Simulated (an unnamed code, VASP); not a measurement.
One calculation of Ge4Pd, two programs

The input INCAR:

```
SYSTEM = Ge4Pd
ALGO = Normal
EDIFF = 1E-7
EDIFFG = -0.04
ENCUT = 600
GGA = PE
IBRION = 2
ISIF = 3
ISMEAR = 0
LASPH = .TRUE.
LCHARG = .FALSE.
LREAL = .FALSE.
LWAVE = .FALSE.
NELM = 60
NSW = 90
PREC = Accurate
SIGMA = 0.1
```

File KPOINTS:

```
k-points
0
G
  4 4 4
  0 0 0
```

POSCAR

```
Ge4Pd
1.0
    3.7916583900      0.0000000000      0.0000000000
    0.0000000000      3.7916583900      0.0000000000
    0.0000000000      0.0000000000      7.0803910100
Ge Pd
4 1
Direct
    0.0000000000      0.5000000000      0.8519406900
    0.5000000000      0.0000000000      0.8519406900
    0.0000000000      0.5000000000      0.1480593100
    0.5000000000      0.0000000000      0.1480593100
    0.0000000000      0.0000000000      0.0000000000
```

Input for the unnamed code:

```yaml
crystal:
  lattice:
    - [3.79165839, 0.0, 0.0]
    - [0.0, 3.79165839, 0.0]
    - [0.0, 0.0, 7.08039101]
  atoms:
    - { symbol: Ge, position: [0.0, 0.5, 0.85194069] }
    - { symbol: Ge, position: [0.5, 0.0, 0.85194069] }
    - { symbol: Ge, position: [0.0, 0.5, 0.14805931] }
    - { symbol: Ge, position: [0.5, 0.0, 0.14805931] }
    - { symbol: Pd, position: [0.0, 0.0, 0.0] }
basis:
  ecutwfc: 420
kpoints:
  mp_grid: { grid: [4, 4, 4] }
hamiltonian:
  xc: pbe
scf:
  occupations: { method: gaussian, width: 0.1 }
  lower_state_search: "off"
output:
  forces: true
  stress: true
  eigenvalues: true
relax:
  adjacent_minimum: "off"
  f_tol: 0.04
  max_steps: 70
  cell: { stress_tol: 0.4 }
```

Alike in both runs: task relaxation of cell and atoms; functional PBE; k mesh 4 × 4 × 4; occupations gaussian, width 0.1 eV; no spin polarisation.

|  | VASP | unnamed code |
| --- | --- | --- |
| version | VASP 6.6.1 | unnamed code |
| potentials or method | VASP PAW PBE potentials, release 64 (Ge_d, Pd) | scalar-relativistic, plane waves, PAW |
| plane-wave cutoff (eV) | 600 | 420 |
| valence electrons in the cell | 66 | 74 |

|  | VASP | unnamed code | unnamed code less VASP |
| --- | --- | --- | --- |
| gap on the k mesh at the Fermi level, each at its own relaxed structure (eV) | none | none | - |
| relaxed volume (Å³/atom) | 19.62 | 19.65 | +0.036 |
| relaxed length of the cell vector where the two differ most in proportion (Å) | 5.906 | 6.073 | +0.1670 |

A gap of «none» marks a metal or a gap that the smearing closes. VASP's potentials hold 66 valence electrons a cell and the unnamed code's 74, so a difference there can come from the potentials and not from the codes.

The k mesh is coarse, so the values compare programs but aren't converged.

Time and hardware:

|  | unnamed code | VASP |
| --- | --- | --- |
| wall time | 103 s | not given |
| run on | 1 thread | 1 core |
| processor | Intel Xeon at 2.7 GHz | Intel Xeon 6975P-C (Granite Rapids) |
| launch command | `dft run input.yaml --threads 1 --pin off --max-ram 2560MiB --backend cpu --events-out ev --progress --plain --runs-dir out` | `mpirun -np 1 vasp_std > vasp.out` |

Each time is that of a single run on a host shared with other jobs, which can slow it. The unnamed code's time covers its whole relaxation, of 13 steps. The unnamed code was a development build. These times show the scale of the cost.
